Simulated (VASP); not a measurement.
# Si9AgH in VASP: single point with LDA

Aim: the single point of Si9AgH with LDA.

All numbers are computed with VASP 6.6.1; they aren't measurements. Logs are shortened: lines on timing, memory, paths and dates and some standing lists are left out, and cuts for length are marked.

## (1) The cell of the first run

The cell holds a slab with vacuum, 33 atoms: a = 6.616 Å, b = 6.616 Å, c = 27.726 Å, α = 90.00°, β = 90.00°, γ = 120.00°.

## (2) Single point, LDA

File INCAR:

```
SYSTEM = Si9AgH
  PREC = Accurate
  ENCUT = 400
  EDIFF = 1E-6
  ISMEAR = 0
  SIGMA = 0.03
  LREAL = Auto
  LASPH = .TRUE.
  NELM = 120
  ALGO = Normal
  ISIF = 2
  LWAVE = .FALSE.
  LCHARG = .TRUE.
  LDIPOL = .TRUE.
  IDIPOL = 3
  DIPOL = 0.5 0.5 0.500
  GGA = CA
  LELF = .TRUE.
  LVHAR = .TRUE.
  LVACPOTAV = .TRUE.
  NBANDS = 94
  GGA_COMPAT = .FALSE.
  NELMDL = -8
```

File KPOINTS:

```
regular mesh
0
G
  5 5 1
  0 0 0
```

File POSCAR:

```
Si9AgH
1.0
    6.6161942676     -0.0000000029      0.0000000000
   -3.3080971313      5.7297923135      0.0000000000
    0.0000000000      0.0000000000     27.7256155600
Si Ag H
27 3 3
Direct
    0.0000000000      0.1142125708      0.7362357606
    0.7808792374      0.3333333333      0.7362357606
    0.2191207626      0.5524540959      0.7362357606
    0.0000000000      0.0157816333      0.6541344435
    0.6824482999      0.3333333333      0.6541344435
    0.3175517001      0.6508850334      0.6541344435
    0.0000000000      0.3333333333      0.6180920775
    0.6666666667      0.6666666667      0.6297212730
    0.3333333333      0.0000000000      0.6297212730
    0.0000000000      0.3333333333      0.5359532313
    0.6666666667      0.6666666667      0.5441464811
    0.3333333333      0.0000000000      0.5441464811
    0.3388713754      0.3333333333      0.5133703075
    0.0000000000      0.6722047087      0.5133703075
    0.6611286246     -0.0055380421      0.5133703075
    0.3363699057      0.3333333333      0.4290618808
    0.0000000000      0.6697032391      0.4290618808
    0.6636300943     -0.0030365724      0.4290618808
    0.0000000000      0.0016676215      0.4008014205
    0.6683342882      0.3333333333      0.4008014205
    0.3316657118      0.6649990452      0.4008014205
    0.0000000000      0.0000000017      0.3166647800
    0.6666666683      0.3333333333      0.3166647800
    0.3333333317      0.6666666650      0.3166647800
    0.0000000000      0.3333333333      0.2885418400
    0.6666666667      0.6666666667      0.2885418400
    0.3333333333      0.0000000000      0.2885418400
    0.0000000000      0.7579357678      0.7595370259
    0.4246024344      0.3333333333      0.7595370259
    0.5753975656      0.9087308989      0.7595370259
    0.0000000000      0.3333333333      0.2344402400
    0.6666666667      0.6666666667      0.2344402400
    0.3333333333      0.0000000000      0.2344402400
```

Potentials or basis: VASP PAW LDA potentials, release 64 (Si, Ag, H).

Command:

```sh
$ cat potpaw_LDA.64/Si/POTCAR potpaw_LDA.64/Ag/POTCAR potpaw_LDA.64/H/POTCAR > POTCAR
$ mpirun -np 1 vasp_std > vasp.out
```

OUTCAR:

```text
SYSTEM = Si9AgH
   PREC = Accurate
   ENCUT = 400
   EDIFF = 1E-6
   ISMEAR = 0
   LREAL = Auto
   LASPH = .TRUE.
   NELM = 120
   ISIF = 2
   GGA = CA
   NELMDL = -8

 ion  position               nearest neighbor table
   1  0.000  0.114  0.736-   4 2.37  28 2.44   3 2.51   2 2.51  29 2.52  30 2.52
   2  0.781  0.333  0.736-   5 2.37  29 2.44   1 2.51   3 2.51  30 2.52  28 2.52
   3  0.219  0.552  0.736-   6 2.37  30 2.44   1 2.51   2 2.51  29 2.52  28 2.52
   4  0.000  0.016  0.654-   7 2.33   8 2.36   9 2.36   1 2.37
   5  0.682  0.333  0.654-   7 2.33   9 2.36   8 2.36   2 2.37
   6  0.318  0.651  0.654-   7 2.33   8 2.36   9 2.36   3 2.37
   7  0.000  0.333  0.618-  10 2.28   4 2.33   6 2.33   5 2.33
   8  0.667  0.667  0.630-   4 2.36   6 2.36   5 2.36  11 2.37
   9  0.333  0.000  0.630-   5 2.36   4 2.36   6 2.36  12 2.37
[... 16 lines left out ...]
  26  0.667  0.667  0.289-  32 1.50  22 2.34  24 2.34  23 2.34
  27  0.333  0.000  0.289-  33 1.50  23 2.34  22 2.34  24 2.34
  28  0.000  0.758  0.760-   1 2.44   2 2.52   3 2.52  29 3.42  30 3.42  29 3.42  30 3.42
  29  0.425  0.333  0.760-   2 2.44   1 2.52   3 2.52  28 3.42  30 3.42  30 3.42  28 3.42
  30  0.575  0.909  0.760-   3 2.44   2 2.52   1 2.52  28 3.42  29 3.42  29 3.42  28 3.42
  31  0.000  0.333  0.234-  25 1.50
  32  0.667  0.667  0.234-  26 1.50
  33  0.333  0.000  0.234-  27 1.50

  LATTYP: Found a hexagonal cell.
 ALAT       =     6.6161942676
 C/A-ratio  =     4.1905685412

  Lattice vectors:

 A1 = (   6.6161942676,  -0.0000000029,   0.0000000000)
 A2 = (  -3.3080971313,   5.7297923135,   0.0000000000)
 A3 = (   0.0000000000,   0.0000000000,  27.7256155600)

Analysis of symmetry for initial positions (statically):
=====================================================================
 Subroutine PRICEL returns:
 Original cell was already a primitive cell.

 Routine SETGRP: Setting up the symmetry group for a
 hexagonal supercell.

 Subroutine GETGRP returns: Found  6 space group operations
 (whereof  2 operations were pure point group operations)
 out of a pool of 24 trial point group operations.

The static configuration has the point symmetry C_1h.
 The point group associated with its full space group is C_3v.

Analysis of symmetry for dynamics (positions and initial velocities):
=====================================================================
 Subroutine PRICEL returns:
 Original cell was already a primitive cell.

 Routine SETGRP: Setting up the symmetry group for a
 hexagonal supercell.

 Subroutine GETGRP returns: Found  6 space group operations
 (whereof  2 operations were pure point group operations)
 out of a pool of 24 trial point group operations.

The dynamic configuration has the point symmetry C_1h.
 The point group associated with its full space group is C_3v.

 Subroutine INISYM returns: Found  6 space group operations
 (whereof  2 operations are pure point group operations),
 and found     1 'primitive' translations

----------------------------------------------------------------------------------------

                                     Primitive cell

  volume of cell :    1051.0620

  direct lattice vectors                    reciprocal lattice vectors
     6.616194268 -0.000000003  0.000000000     0.151144292  0.087263198  0.000000000
    -3.308097131  5.729792313  0.000000000     0.000000000  0.174526396  0.000000000
     0.000000000  0.000000000 27.725615560     0.000000000  0.000000000  0.036067729

  length of vectors
     6.616194268  6.616194268 27.725615560     0.174526396  0.174526396  0.036067729

  position of ions in fractional coordinates (direct lattice)
     0.000000000  0.114212571  0.736235761
     0.780879237  0.333333333  0.736235761
     0.219120763  0.552454096  0.736235761
     0.000000000  0.015781633  0.654134443
     0.682448300  0.333333333  0.654134443
     0.317551700  0.650885033  0.654134443
[... 25 lines left out ...]
     0.666666667  0.666666667  0.234440240
     0.333333333  0.000000000  0.234440240

  ion indices of the primitive-cell ions
   primitive index   ion index
                 1           1
                 2           2
                 3           3
                 4           4
                 5           5
                 6           6
[... 25 lines left out ...]
                32          32
                33          33

----------------------------------------------------------------------------------------

 KPOINTS: regular mesh

Automatic generation of k-mesh.
 Grid dimensions read from file:
 generate k-points for:    5    5    1

 Generating k-lattice:

  Cartesian coordinates                     Fractional coordinates (reciprocal lattice)
     0.030228858  0.017452640  0.000000000     0.200000000  0.000000000  0.000000000
     0.000000000  0.034905279  0.000000000     0.000000000  0.200000000  0.000000000
     0.000000000  0.000000000  0.036067729     0.000000000  0.000000000  1.000000000

  Length of vectors
     0.034905279  0.034905279  0.036067729

  Shift w.r.t. Gamma in fractional coordinates (k-lattice)
     0.000000000  0.000000000  0.000000000

 Subroutine IBZKPT returns following result:
 ===========================================

 Found      5 irreducible k-points:

 Following reciprocal coordinates:
            Coordinates               Weight
  0.000000  0.000000  0.000000      1.000000
  0.200000 -0.000000  0.000000      6.000000
  0.400000  0.000000  0.000000      6.000000
  0.200000  0.200000  0.000000      6.000000
  0.400000  0.200000  0.000000      6.000000
   k-points           NKPTS =      5   k-points in BZ     NKDIM =      5   number of bands    NBANDS=     94
   number of dos      NEDOS =    301   number of ions     NIONS =     33
   total plane-waves  NPLWV = 442368
   dimension x,y,z NGX =    48 NGY =   48 NGZ =  192
   dimension x,y,z NGXF=    96 NGYF=   96 NGZF=  384
   ions per type =              27   3   3
   NGX,Y,Z   is equivalent  to a cutoff of  12.06, 12.06, 11.51 a.u.
   NGXF,Y,Z  is equivalent  to a cutoff of  24.12, 24.12, 23.03 a.u.
 SYSTEM =  Si9AgH
   PREC   = accura    normal or accurate (medium, high low for compatibility)
   ISTART =      0    job   : 0-new  1-cont  2-samecut
   ICHARG =      2    charge: 1-file 2-atom 10-const
   ISPIN  =      1    spin polarized calculation?
   LNONCOLLINEAR =      F non collinear calculations
   LSORBIT =      F    spin-orbit coupling
   LASPH  =      T    aspherical Exc in radial PAW
   ENCUT  =  400.0 eV  29.40 Ry    5.42 a.u.  10.79 10.79 45.21*2*pi/ulx,y,z
   NELM   =    120;   NELMIN=  2; NELMDL= -8     # of ELM steps
   EDIFF  = 0.1E-05   stopping-criterion for ELM
   LREAL  =      T    real-space projection
   EDIFFG = 0.1E-04   stopping-criterion for IOM
   NSW    =      0    number of steps for IOM
   IBRION =     -1    ionic relax: 0-MD 1-quasi-New 2-CG
   NFREE  =      0    steps in history (QN), initial steepest desc. (CG)
   ISIF   =      2    stress and relaxation
   ISYM   =      2    0-nonsym 1-usesym 2-fastsym
   POTIM  = 0.5000    time-step for ionic-motion
   TEBEG  =    0.0;   TEEND  =   0.0 temperature during run
   PSTRESS=    0.0 pullay stress
   NELECT =     144.0000    total number of electrons
   NUPDOWN=      -1.0000    fix difference up-down
   EMIN   =  10.00;   EMAX   =-10.00  energy-range for DOS
   EFERMI =   0.00;   METHOD = LEGACY
   ISMEAR =     0;   SIGMA  =   0.03  broadening in eV -4-tet -1-fermi 0-gaus
   EFERMI_NEDOS =   21; number of points for ismear=-14 and -15
   IALGO  =     38    algorithm
   IMIX   =      4    mixing-type and parameters
     AMIX     =   0.40;   BMIX     =  1.00
     AMIX_MAG =   1.60;   BMIX_MAG =  1.00
  volume/ion in A,a.u.               =      31.85       214.94
  Fermi-wavevector in a.u.,A,eV,Ry     =   0.843956  1.594845  9.690898  0.712261
  Thomas-Fermi vector in A             =   1.958906
   LORBIT       =      0    0 simple, 1 ext, 2 COOP (PROOUT), +10 PAW based schemes
   GGA     = CA    functional components
   LHFCALC =     F    Hartree Fock is set to
   AEXX    =    0.0000 exact exchange contribution
   IVDW    =     0    specifies the selected vdW correction
   LEPSILON=     F    determine dielectric tensor
   LRPA    =     F    only Hartree local field effects (RPA)
 non-spin polarized calculation
 Gauss-broadening in eV      SIGMA  =   0.03
  energy-cutoff  :      400.00
  volume of cell :     1051.06
 maximum number of plane-waves:     19129
 NGX is ok and might be reduce to    48
   NGX = 21   NGY = 21   NGZ = 91

 dipolmoment           0.000000      0.000000      0.000193 electrons x Angstroem

 number of electron     144.0000005 magnetization

 dipolmoment           0.000000      0.000000     -0.009277 electrons x Angstroem

 Free energy of the ion-electron system (eV)
  ---------------------------------------------------
  ext. energy  EPLUGINS =         0.00000000
  ---------------------------------------------------
  free energy    TOTEN  =      -179.22227982 eV

  energy without entropy =     -179.22092577  energy(sigma->0) =     -179.22160279

 E-fermi :   1.2411     XC(G=0):  -6.1491

 val. band max:        1.2410797719   @ k =   0.0000   0.0000   0.0000
 cond. band min:       1.2410797895   @ k =   0.0000   0.0000   0.0000
 fundamental gap:      0.0000000176
 Fermi energy:         1.2410797807

 k-point     1 :       0.0000    0.0000    0.0000
  band No.  band energies     occupation
      1     -10.5687      2.00000
      2     -10.2464      2.00000
      3      -9.7177      2.00000
      4      -9.0290      2.00000
      5      -8.3888      2.00000
      6      -7.3736      2.00000
[... 76 lines left out ...]
     83       3.6179      0.00000
     84       3.9345      0.00000

 k-point     2 :       0.2000   -0.0000    0.0000
  band No.  band energies     occupation
      1     -10.4140      2.00000
      2     -10.1004      2.00000
      3      -9.5801      2.00000
      4      -8.9053      2.00000
      5      -8.3216      2.00000
      6      -8.2173      2.00000
[... 76 lines left out ...]
     83       3.9168      0.00000
     84       3.9400      0.00000

 k-point     3 :       0.4000    0.0000    0.0000
  band No.  band energies     occupation
      1      -9.9674      2.00000
      2      -9.7076      2.00000
      3      -9.2580      2.00000
      4      -9.1535      2.00000
      5      -8.8056      2.00000
      6      -8.5529      2.00000
[... 76 lines left out ...]
     83       3.7709      0.00000
     84       3.8295      0.00000

 k-point     4 :       0.2000    0.2000    0.0000
  band No.  band energies     occupation
      1     -10.1117      2.00000
      2      -9.8254      2.00000
      3      -9.3315      2.00000
      4      -8.7482      2.00000
      5      -8.6289      2.00000
      6      -8.6197      2.00000
[... 76 lines left out ...]
     83       3.6470      0.00000
     84       3.8349      0.00000

 k-point     5 :       0.4000    0.2000    0.0000
  band No.  band energies     occupation
      1      -9.6639      2.00000
      2      -9.4599      2.00000
      3      -9.3784      2.00000
      4      -9.0461      2.00000
      5      -8.8659      2.00000
      6      -8.7772      2.00000
[... 76 lines left out ...]
     83       3.3494      0.00000
     84       3.4719      0.00000
 [bands above 84 left out]

------------------------ aborting loop because EDIFF is reached ----------------------------------------

  FORCE on cell =-STRESS in cart. coord.  units (eV):
  Direction    XX          YY          ZZ          XY          YZ          ZX
  --------------------------------------------------------------------------------------
  -------------------------------------------------------------------------------------
  Total       -7.9074734     -7.9074734     -0.0805730      0.0000000      0.0000000      0.0000000
  in kB      -12.0536894    -12.0536894     -0.1228207      0.0000000      0.0000000      0.0000000
  external PRESSURE =      -8.0767332 kB  Pullay stress =       0.0000000 kB

 VOLUME and BASIS-vectors are now :
 -----------------------------------------------------------------------------
  energy-cutoff  :      400.00
  volume of cell :     1051.06
      direct lattice vectors                 reciprocal lattice vectors
     6.616194268 -0.000000003  0.000000000     0.151144292  0.087263198  0.000000000
    -3.308097131  5.729792313  0.000000000     0.000000000  0.174526396  0.000000000
     0.000000000  0.000000000 27.725615560     0.000000000  0.000000000  0.036067729

 POSITION                                       TOTAL-FORCE (eV/Angst)
 -----------------------------------------------------------------------------------
     -0.37783      0.65441     20.41259        -0.014990      0.025964     -0.008405
      4.06375      1.90993     20.41259         0.029981     -0.000000     -0.008405
     -0.37783      3.16545     20.41259        -0.014990     -0.025964     -0.008405
     -0.05221      0.09043     18.13628         0.001020     -0.001767      0.001263
      3.41251      1.90993     18.13628        -0.002040      0.000000      0.001263
     -0.05221      3.72944     18.13628         0.001020      0.001767      0.001263
[... 25 lines left out ...]
      2.20540      3.81986      6.50000         0.000000     -0.000000     -0.083151
      2.20540     -0.00000      6.50000         0.000000     -0.000000     -0.083151
 -----------------------------------------------------------------------------------
    total drift:                               -0.000002     -0.000001      0.000467

  FREE ENERGIE OF THE ION-ELECTRON SYSTEM (eV)
  ---------------------------------------------------
  free  energy   TOTEN  =      -179.2222798214 eV

  energy  without entropy=     -179.2209257664  energy(sigma->0) =     -179.22160279

 vacuum level on the upper side and lower side of the slab         6.016         6.061
```

Wall time 24 min (1 thread of AMD EPYC 7R43 (Zen 3), shared host); peak memory 0.66 GiB.

What came out:

- Free energy: -179.2223 eV
- Largest force: 0.279 eV/Å
- Band gap on the k mesh: zero (filled and empty bands touch)

Forces on the atoms (eV/Å):
```
Si  -0.015  0.026 -0.008
Si   0.030  0.000 -0.008
Si  -0.015 -0.026 -0.008
Si   0.001 -0.002  0.001
Si  -0.002  0.000  0.001
Si   0.001  0.002  0.001
Si   0.000  0.000  0.001
Si   0.000  0.000 -0.003
Si   0.000  0.000 -0.003
Si   0.000  0.000 -0.007
Si   0.000  0.000  0.002
Si   0.000  0.000  0.002
Si   0.000  0.000 -0.001
Si   0.000  0.000 -0.001
Si   0.000  0.000 -0.001
Si  -0.001  0.000  0.001
Si   0.001 -0.001  0.001
Si   0.001  0.001  0.001
Si  -0.001  0.001  0.001
Si   0.001  0.000  0.001
Si  -0.001 -0.001  0.001
Si  -0.024  0.042 -0.177
Si   0.048  0.000 -0.177
Si  -0.024 -0.042 -0.177
Si   0.000  0.000  0.210
Si   0.000  0.000  0.279
Si   0.000  0.000  0.279
Ag  -0.002  0.003  0.016
Ag   0.004  0.000  0.016
Ag  -0.002 -0.003  0.016
H    0.000  0.000 -0.092
H    0.000  0.000 -0.083
H    0.000  0.000 -0.083
```
